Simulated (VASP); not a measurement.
# Si (P6/mmm) in VASP: single point with r2SCAN

Aim: the single point of Si with r2SCAN.

Program: VASP 6.6.1. These are calculated values, not measurements. Logs are shortened: lines on timing, memory, paths and dates and some standing lists are left out, and cuts for length are marked.

## 1. The cell of the first run

Symmetry: P6/mmm, No. 191, hexagonal system. Conventional cell: a = 2.603 Å, b = 2.603 Å, c = 2.237 Å, α = 90.00°, β = 90.00°, γ = 120.00°. Within 3.0 Å of Si (site symmetry 6/mmm) lie 8 Si at 2.24 to 2.60 Å.

This isn't the form of Si at room conditions, which is diamond.

## 2. Single point, r2SCAN

Input file POSCAR:

```
Si
1.0
    2.6028100000      0.0000000000      0.0000000000
   -1.3014050000      2.2540993800      0.0000000000
    0.0000000000      0.0000000000      2.2367800924
Si
1
Direct
    0.0000000000      0.0000000000      0.0000000000
```

Input file INCAR.step1:

```
SYSTEM = Si
PREC = Accurate
ENCUT = 550
ISMEAR = 0
SIGMA = 0.05
LREAL = .False.
LASPH = .True.
NELM = 120
NBANDS = 8
GGA = PE
ALGO = Normal
EDIFF = 1E-5
LWAVE = .True.
LCHARG = .False.
GGA_COMPAT = .False.
```

Input file INCAR.step2:

```
SYSTEM = Si
PREC = Accurate
ENCUT = 550
EDIFF = 1E-6
ISMEAR = 0
SIGMA = 0.05
LREAL = .False.
LASPH = .True.
NELM = 120
ALGO = Normal
ISIF = 2
LWAVE = .False.
LCHARG = .False.
METAGGA = R2SCAN
LMIXTAU = .True.
NBANDS = 8
ISTART = 1
GGA_COMPAT = .False.
```

Input file KPOINTS:

```
regular mesh
0
Gamma
  16 16 14
  0 0 0
```

Potentials or basis: VASP PAW PBE potentials, release 64 (Si).

Launch:

```sh
> cat potpaw_PBE.64/Si/POTCAR > POTCAR
> cp INCAR.step1 INCAR
> mpirun -np 1 vasp_std > vasp.out
> cp INCAR.step2 INCAR
> mpirun -np 1 vasp_std > vasp.out
```

OUTCAR:

```text
SYSTEM = Si
   PREC = Accurate
   ENCUT = 550
   EDIFF = 1E-6
   ISMEAR = 0
   LREAL = .False.
   LASPH = .True.
   NELM = 120
   ISIF = 2
   METAGGA = R2SCAN
   ISTART = 1

 ion  position               nearest neighbor table
   1  0.000  0.000  0.000-

  LATTYP: Found a hexagonal cell.
 ALAT       =     2.6028100000
 C/A-ratio  =     0.8593712535

  Lattice vectors:

 A1 = (   2.6028100000,   0.0000000000,   0.0000000000)
 A2 = (  -1.3014050000,   2.2540993800,   0.0000000000)
 A3 = (   0.0000000000,   0.0000000000,   2.2367800924)

Analysis of symmetry for initial positions (statically):
=====================================================================
 Subroutine PRICEL returns:
 Original cell was already a primitive cell.

 Routine SETGRP: Setting up the symmetry group for a
 hexagonal supercell.

 Subroutine GETGRP returns: Found 24 space group operations
 (whereof 24 operations were pure point group operations)
 out of a pool of 24 trial point group operations.

The static configuration has the point symmetry D_6h.

Analysis of symmetry for dynamics (positions and initial velocities):
=====================================================================
 Subroutine PRICEL returns:
 Original cell was already a primitive cell.

 Routine SETGRP: Setting up the symmetry group for a
 hexagonal supercell.

 Subroutine GETGRP returns: Found 24 space group operations
 (whereof 24 operations were pure point group operations)
 out of a pool of 24 trial point group operations.

The dynamic configuration has the point symmetry D_6h.

 Subroutine INISYM returns: Found 24 space group operations
 (whereof 24 operations are pure point group operations),
 and found     1 'primitive' translations

----------------------------------------------------------------------------------------

                                     Primitive cell

  volume of cell :      13.1232

  direct lattice vectors                    reciprocal lattice vectors
     2.602810000  0.000000000  0.000000000     0.384200153  0.221818082  0.000000000
    -1.301405000  2.254099380  0.000000000     0.000000000  0.443636163  0.000000000
     0.000000000  0.000000000  2.236780092     0.000000000  0.000000000  0.447071218

  length of vectors
     2.602810000  2.602809826  2.236780092     0.443636133  0.443636163  0.447071218

  position of ions in fractional coordinates (direct lattice)
     0.000000000  0.000000000  0.000000000

  ion indices of the primitive-cell ions
   primitive index   ion index
                 1           1

----------------------------------------------------------------------------------------

 KPOINTS: regular mesh

Automatic generation of k-mesh.
 Grid dimensions read from file:
 generate k-points for:   16   16   14

 Generating k-lattice:

  Cartesian coordinates                     Fractional coordinates (reciprocal lattice)
     0.024012510  0.013863630  0.000000000     0.062500000 -0.000000000  0.000000000
     0.000000000  0.027727260  0.000000000     0.000000000  0.062500000  0.000000000
     0.000000000  0.000000000  0.031933658     0.000000000  0.000000000  0.071428571

  Length of vectors
     0.027727258  0.027727260  0.031933658

  Shift w.r.t. Gamma in fractional coordinates (k-lattice)
     0.000000000  0.000000000  0.000000000

 Subroutine IBZKPT returns following result:
 ===========================================

 Found    240 irreducible k-points:

 Following reciprocal coordinates:
            Coordinates               Weight
  0.000000  0.000000  0.000000      1.000000
  0.062500 -0.000000  0.000000      6.000000
  0.125000 -0.000000  0.000000      6.000000
  0.187500  0.000000  0.000000      6.000000
  0.250000 -0.000000  0.000000      6.000000
  0.312500 -0.000000  0.000000      6.000000
[... 16 lines left out ...]
  0.187500  0.187500  0.000000      6.000000
  0.250000  0.187500  0.000000     12.000000
 [... further k-points ...]
   k-points           NKPTS =    240   k-points in BZ     NKDIM =    240   number of bands    NBANDS=      8
   number of dos      NEDOS =    301   number of ions     NIONS =      1
   total plane-waves  NPLWV =   7200
   dimension x,y,z NGX =    20 NGY =   20 NGZ =   18
   dimension x,y,z NGXF=    40 NGYF=   40 NGZF=   36
   ions per type =               1
   NGX,Y,Z   is equivalent  to a cutoff of  12.77, 12.77, 13.38 a.u.
   NGXF,Y,Z  is equivalent  to a cutoff of  25.55, 25.55, 26.76 a.u.
 SYSTEM =  Si
   PREC   = accura    normal or accurate (medium, high low for compatibility)
   ISTART =      1    job   : 0-new  1-cont  2-samecut
   ICHARG =      0    charge: 1-file 2-atom 10-const
   ISPIN  =      1    spin polarized calculation?
   LNONCOLLINEAR =      F non collinear calculations
   LSORBIT =      F    spin-orbit coupling
   LASPH  =      T    aspherical Exc in radial PAW
   ENCUT  =  550.0 eV  40.42 Ry    6.36 a.u.   4.98  4.98  4.28*2*pi/ulx,y,z
   NELM   =    120;   NELMIN=  2; NELMDL=  0     # of ELM steps
   EDIFF  = 0.1E-05   stopping-criterion for ELM
   LREAL  =      F    real-space projection
   EDIFFG = 0.1E-04   stopping-criterion for IOM
   NSW    =      0    number of steps for IOM
   IBRION =     -1    ionic relax: 0-MD 1-quasi-New 2-CG
   NFREE  =      0    steps in history (QN), initial steepest desc. (CG)
   ISIF   =      2    stress and relaxation
   ISYM   =      2    0-nonsym 1-usesym 2-fastsym
   POTIM  = 0.5000    time-step for ionic-motion
   TEBEG  =    0.0;   TEEND  =   0.0 temperature during run
   PSTRESS=    0.0 pullay stress
   NELECT =       4.0000    total number of electrons
   NUPDOWN=      -1.0000    fix difference up-down
   EMIN   =  10.00;   EMAX   =-10.00  energy-range for DOS
   EFERMI =   0.00;   METHOD = LEGACY
   ISMEAR =     0;   SIGMA  =   0.05  broadening in eV -4-tet -1-fermi 0-gaus
   EFERMI_NEDOS =   21; number of points for ismear=-14 and -15
   IALGO  =     38    algorithm
   IMIX   =      4    mixing-type and parameters
     AMIX     =   0.40;   BMIX     =  1.00
     AMIX_MAG =   1.60;   BMIX_MAG =  1.00
  volume/ion in A,a.u.               =      13.12        88.56
  Fermi-wavevector in a.u.,A,eV,Ry     =   1.101747  2.082000 16.515385  1.213847
  Thomas-Fermi vector in A             =   2.238179
   LORBIT       =      0    0 simple, 1 ext, 2 COOP (PROOUT), +10 PAW based schemes
   METAGGA = R2SCAN    functional components
   LHFCALC =     F    Hartree Fock is set to
   AEXX    =    0.0000 exact exchange contribution
   IVDW    =     0    specifies the selected vdW correction
   LEPSILON=     F    determine dielectric tensor
   LRPA    =     F    only Hartree local field effects (RPA)
 non-spin polarized calculation
 Gauss-broadening in eV      SIGMA  =   0.05
  energy-cutoff  :      550.00
  volume of cell :       13.12
 maximum number of plane-waves:       395
 NGX is ok and might be reduce to    20

 number of electron       4.0000000 magnetization

 Free energy of the ion-electron system (eV)
  ---------------------------------------------------
  ext. energy  EPLUGINS =         0.00000000
  ---------------------------------------------------
  free energy    TOTEN  =        -8.13633875 eV

  energy without entropy =       -8.13585037  energy(sigma->0) =       -8.13609456

 E-fermi :  11.1239     XC(G=0): -12.1835

 val. band max:       11.1225204242   @ k =   0.1875   0.1875   0.2857
 cond. band min:      11.1463412254   @ k =   0.2500   0.0625   0.2143
 fundamental gap:      0.0238208012
 Fermi energy:        11.1239157830

 k-point     1 :       0.0000    0.0000    0.0000
  band No.  band energies     occupation
      1      -4.7838      2.00000
      2      19.8303      0.00000
      3      21.6069      0.00000
      4      21.6069      0.00000
      5      23.5953      0.00000
      6      23.5954      0.00000
      7      24.0285      0.00000
      8      29.4040      0.00000

 k-point     2 :       0.0625   -0.0000    0.0000
  band No.  band energies     occupation
      1      -4.6664      2.00000
      2      18.7390      0.00000
      3      20.7788      0.00000
      4      21.3571      0.00000
      5      23.8671      0.00000
      6      24.1248      0.00000
      7      24.6281      0.00000
      8      30.6537      0.00000

 k-point     3 :       0.1250   -0.0000    0.0000
  band No.  band energies     occupation
      1      -4.3146      2.00000
      2      16.4999      0.00000
      3      19.5692      0.00000
      4      20.5376      0.00000
      5      24.4133      0.00000
      6      24.7128      0.00000
      7      26.4497      0.00000
      8      33.3540      0.00000

 k-point     4 :       0.1875    0.0000    0.0000
  band No.  band energies     occupation
      1      -3.7298      2.00000
      2      13.9517      0.00000
      3      18.4839      0.00000
      4      19.6470      0.00000
      5      24.8932      0.00000
      6      25.7734      0.00000
      7      28.5469      0.00000
      8      35.9489      0.00000

 k-point     5 :       0.2500   -0.0000    0.0000
  band No.  band energies     occupation
      1      -2.9147      2.00000
      2      11.3971      0.00000
      3      17.5817      0.00000
      4      18.8572      0.00000
      5      25.5627      0.00000
      6      26.9408      0.00000
      7      30.8446      0.00000
      8      37.4081      0.00000
[... 177 lines left out ...]
 k-point    22 :       0.4375    0.1250    0.0000
  band No.  band energies     occupation
      1       2.4851      2.00000
      2       3.4196      2.00000
      3      11.8498      0.00000
      4      21.8454      0.00000
      5      29.7001      0.00000
      6      31.2166      0.00000
      7      31.3685      0.00000
      8      35.8213      0.00000

 k-point    23 :       0.1875    0.1875    0.0000
  band No.  band energies     occupation
      1      -1.6418      2.00000
      2      10.4334      2.00000
      3      11.4716      0.00000
      4      24.3083      0.00000
      5      26.3026      0.00000
      6      26.6061      0.00000
      7      31.8839      0.00000
      8      36.0543      0.00000

 k-point    24 :       0.2500    0.1875    0.0000
  band No.  band energies     occupation
      1      -0.4946      2.00000
      2       8.4506      2.00000
      3      10.4330      2.00000
      4      24.6319      0.00000
      5      27.5397      0.00000
      6      27.7486      0.00000
      7      33.2997      0.00000
      8      34.7280      0.00000

 [... further k-points ...]

------------------------ aborting loop because EDIFF is reached ----------------------------------------

  FORCE on cell =-STRESS in cart. coord.  units (eV):
  Direction    XX          YY          ZZ          XY          YZ          ZX
  --------------------------------------------------------------------------------------
  -------------------------------------------------------------------------------------
  Total        0.6820451      0.6820450      4.3487010      0.0000000     -0.0000000      0.0000000
  in kB       83.2692954     83.2692805    530.9227311      0.0000000     -0.0000000      0.0000000
  external PRESSURE =     232.4871023 kB  Pullay stress =       0.0000000 kB

 VOLUME and BASIS-vectors are now :
 -----------------------------------------------------------------------------
  energy-cutoff  :      550.00
  volume of cell :       13.12
      direct lattice vectors                 reciprocal lattice vectors
     2.602810000  0.000000000  0.000000000     0.384200153  0.221818082  0.000000000
    -1.301405000  2.254099380  0.000000000     0.000000000  0.443636163  0.000000000
     0.000000000  0.000000000  2.236780092     0.000000000  0.000000000  0.447071218

 POSITION                                       TOTAL-FORCE (eV/Angst)
 -----------------------------------------------------------------------------------
      0.00000      0.00000      0.00000         0.000000      0.000000      0.000000
 -----------------------------------------------------------------------------------
    total drift:                               -0.000000      0.000000      0.000000

  FREE ENERGIE OF THE ION-ELECTRON SYSTEM (eV)
  ---------------------------------------------------
  free  energy   TOTEN  =        -8.1363387510 eV

  energy  without entropy=       -8.1358503652  energy(sigma->0) =       -8.13609456
```

Wall time 72 s (1 thread of Intel Xeon 8481C, shared host); peak memory 0.13 GiB.

What came out:

- Free energy: -8.1363 eV
- Pressure: 23.2 GPa
- Band gap on the k mesh: zero (bands 2 and 3 overlap by 13.71 eV)

Caveat: the stress differs along the axes, from 8 to 53 GPa; the PAW data sets were made with another functional, which shifts forces and pressure a little.

The gap in the log of VASP goes by the Fermi energy; the results here count the filled bands.